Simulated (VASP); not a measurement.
# Pt (R-3m) in VASP: single point with PBEsol

Aim: the single point of Pt with PBEsol.

Everything below comes from runs of VASP 6.6.1. Logs are shortened: lines on timing, memory, paths and dates and some standing lists are left out, and cuts for length are marked.

**1. The cell of the first run**

It takes space group R-3m (No. 166, trigonal). The conventional cell has a = 5.313 Å, b = 5.313 Å, c = 1.952 Å, α = 90.00°, β = 90.00°, γ = 120.00°. Within 2.6 Å of Pt (site symmetry -3m) lie 2 Pt at 1.95 Å.

**2. Single point, PBEsol**

INCAR

```
  PREC = Accurate
  ENCUT = 570
  EDIFF = 1E-6
  ISMEAR = 0
  SIGMA = 0.15
  LREAL = F
  LASPH = T
  NELM = 120
  ALGO = Normal
  ISIF = 2
  LWAVE = F
  LCHARG = F
  GGA = PS
  NBANDS = 15
  GGA_COMPAT = F
```

KPOINTS

```
Automatic mesh
0
Gamma
  24 24 24
```

POSCAR

```
Pt
1.0
   -2.1287405708      1.6278604365      1.6278604365
    1.6278604365     -2.1287405708      1.6278604365
    1.6278604365      1.6278604365     -2.1287405708
Pt
1
Direct
    0.0000000000      0.0000000000      0.0000000000
```

Potentials or basis: VASP PAW PBE potentials, release 64 (Pt_sv_GW).

Command:

```console
$ cat potpaw_PBE.64/Pt_sv_GW/POTCAR > POTCAR
$ mpirun -np 1 vasp_std > vasp.out
```

OUTCAR:

```text
PREC = Accurate
   ENCUT = 570
   EDIFF = 1E-6
   ISMEAR = 0
   LREAL = F
   LASPH = T
   NELM = 120
   ISIF = 2
   GGA = PS

 ion  position               nearest neighbor table
   1  0.000  0.000  0.000-

  LATTYP: Found a trigonal (rhomboedric) cell.
 ALAT       =     3.1355056401
 COS(alpha) =    -0.4354066986

  Lattice vectors:

 A1 = (  -2.1287405708,   1.6278604365,   1.6278604365)
 A2 = (   1.6278604365,  -2.1287405708,   1.6278604365)
 A3 = (   1.6278604365,   1.6278604365,  -2.1287405708)

Analysis of symmetry for initial positions (statically):
=====================================================================
 Subroutine PRICEL returns:
 Original cell was already a primitive cell.

 Routine SETGRP: Setting up the symmetry group for a
 trigonal (rhombohedral) supercell.

 Subroutine GETGRP returns: Found 12 space group operations
 (whereof 12 operations were pure point group operations)
 out of a pool of 12 trial point group operations.

The static configuration has the point symmetry D_3d.

Analysis of symmetry for dynamics (positions and initial velocities):
=====================================================================
 Subroutine PRICEL returns:
 Original cell was already a primitive cell.

 Routine SETGRP: Setting up the symmetry group for a
 trigonal (rhombohedral) supercell.

 Subroutine GETGRP returns: Found 12 space group operations
 (whereof 12 operations were pure point group operations)
 out of a pool of 12 trial point group operations.

The dynamic configuration has the point symmetry D_3d.

 Subroutine INISYM returns: Found 12 space group operations
 (whereof 12 operations are pure point group operations),
 and found     1 'primitive' translations

----------------------------------------------------------------------------------------

                                     Primitive cell

  volume of cell :      15.9040

  direct lattice vectors                    reciprocal lattice vectors
    -2.128740571  1.627860437  1.627860437     0.118310261  0.384508347  0.384508347
     1.627860437 -2.128740571  1.627860437     0.384508347  0.118310261  0.384508347
     1.627860437  1.627860437 -2.128740571     0.384508347  0.384508347  0.118310261

  length of vectors
     3.135505640  3.135505640  3.135505640     0.556498568  0.556498568  0.556498568

  position of ions in fractional coordinates (direct lattice)
     0.000000000  0.000000000  0.000000000

  ion indices of the primitive-cell ions
   primitive index   ion index
[... 81 lines left out ...]
   POTIM  = 0.5000    time-step for ionic-motion
   TEBEG  =    0.0;   TEEND  =   0.0 temperature during run
   PSTRESS=    0.0 pullay stress
   NELECT =      18.0000    total number of electrons
   NUPDOWN=      -1.0000    fix difference up-down
   EMIN   =  10.00;   EMAX   =-10.00  energy-range for DOS
   EFERMI =   0.00;   METHOD = LEGACY
   ISMEAR =     0;   SIGMA  =   0.15  broadening in eV -4-tet -1-fermi 0-gaus
   EFERMI_NEDOS =   21; number of points for ismear=-14 and -15
   IALGO  =     38    algorithm
   IMIX   =      4    mixing-type and parameters
     AMIX     =   0.40;   BMIX     =  1.00
     AMIX_MAG =   1.60;   BMIX_MAG =  1.00
  volume/ion in A,a.u.               =      15.90       107.33
  Fermi-wavevector in a.u.,A,eV,Ry     =   1.706070  3.224005 39.602135  2.910675
  Thomas-Fermi vector in A             =   2.785174
   LORBIT       =      0    0 simple, 1 ext, 2 COOP (PROOUT), +10 PAW based schemes
   GGA     = PS    functional components
   LHFCALC =     F    Hartree Fock is set to
   AEXX    =    0.0000 exact exchange contribution
   IVDW    =     0    specifies the selected vdW correction
   LEPSILON=     F    determine dielectric tensor
   LRPA    =     F    only Hartree local field effects (RPA)
 non-spin polarized calculation
 Gauss-broadening in eV      SIGMA  =   0.15
  energy-cutoff  :      570.00
  volume of cell :       15.90
 maximum number of plane-waves:       515
   NGX = 13   NGY = 13   NGZ = 13

 number of electron      18.0000000 magnetization

 Free energy of the ion-electron system (eV)
  ---------------------------------------------------
  ext. energy  EPLUGINS =         0.00000000
  ---------------------------------------------------
  free energy    TOTEN  =        -1.68721713 eV

  energy without entropy =       -1.67911153  energy(sigma->0) =       -1.68316433

 E-fermi :  10.5084     XC(G=0): -13.6129

 val. band max:       10.5071060264   @ k =   0.4583   0.4167   0.1250
 cond. band min:      10.5139973017   @ k =  -0.4583   0.4167   0.2083
 fundamental gap:      0.0068912753
 Fermi energy:        10.5083666483

 k-point     1 :       0.0000    0.0000    0.0000
  band No.  band energies     occupation
      1     -90.0297      2.00000
      2     -43.6120      2.00000
      3     -43.6120      2.00000
      4     -41.9430      2.00000
      5      -2.1454      2.00000
      6       0.7213      2.00000
      7       5.1632      2.00000
      8       5.1632      2.00000
      9      12.3573      0.00000
     10      12.3573      0.00000
     11      21.7159      0.00000
     12      24.1145      0.00000
     13      24.1145      0.00000
     14      32.6844      0.00000
[... 401 lines left out ...]
      2     -48.0976      2.00000
      3     -42.8335      2.00000
      4     -42.7995      2.00000
      5       0.4563      2.00000
      6       1.1486      2.00000
      7       7.9745      2.00000
      8       8.5011      2.00000
      9      10.4201      1.59444
     10      14.2785      0.00000
     11      22.6608      0.00000
     12      24.9234      0.00000
     13      26.5255      0.00000
     14      31.1092      0.00000
     15      31.8275      0.00000

 [... further k-points ...]

------------------------ aborting loop because EDIFF is reached ----------------------------------------

  FORCE on cell =-STRESS in cart. coord.  units (eV):
  Direction    XX          YY          ZZ          XY          YZ          ZX
  --------------------------------------------------------------------------------------
  -------------------------------------------------------------------------------------
  Total       14.6263456     14.6263456     14.6263456     14.8604330     14.8604330     14.8604330
  in kB     1473.4654160   1473.4654160   1473.4654160   1497.0474967   1497.0474967   1497.0474967
  external PRESSURE =    1473.4654160 kB  Pullay stress =       0.0000000 kB

 VOLUME and BASIS-vectors are now :
 -----------------------------------------------------------------------------
  energy-cutoff  :      570.00
  volume of cell :       15.90
      direct lattice vectors                 reciprocal lattice vectors
    -2.128740571  1.627860437  1.627860437     0.118310261  0.384508347  0.384508347
     1.627860437 -2.128740571  1.627860437     0.384508347  0.118310261  0.384508347
     1.627860437  1.627860437 -2.128740571     0.384508347  0.384508347  0.118310261

 POSITION                                       TOTAL-FORCE (eV/Angst)
 -----------------------------------------------------------------------------------
      0.00000      0.00000      0.00000        -0.000000      0.000000      0.000000
 -----------------------------------------------------------------------------------
    total drift:                                0.000000      0.000000     -0.000000

  FREE ENERGIE OF THE ION-ELECTRON SYSTEM (eV)
  ---------------------------------------------------
  free  energy   TOTEN  =        -1.6872171340 eV

  energy  without entropy=       -1.6791115281  energy(sigma->0) =       -1.68316433
```

Wall time 2.7 min (1 thread of Intel Xeon Platinum 8488C (Sapphire Rapids), shared host); peak memory 0.46 GiB.

What came out:

```yaml
Free_energy: -1.6872 eV
Pressure: 147.3 GPa
Band_gap_on_the_k_mesh: zero (bands 9 and 10 overlap by 6.11 eV)
```

Stress tensor (GPa, compression positive):
```
147.35 149.70 149.70
149.70 147.35 149.70
149.70 149.70 147.35
```

Caveat: the cell stands under pressure; the PAW data sets were made with another functional, which shifts forces and pressure a little; spin-orbit coupling is left out, which moves the levels of the heavy elements.
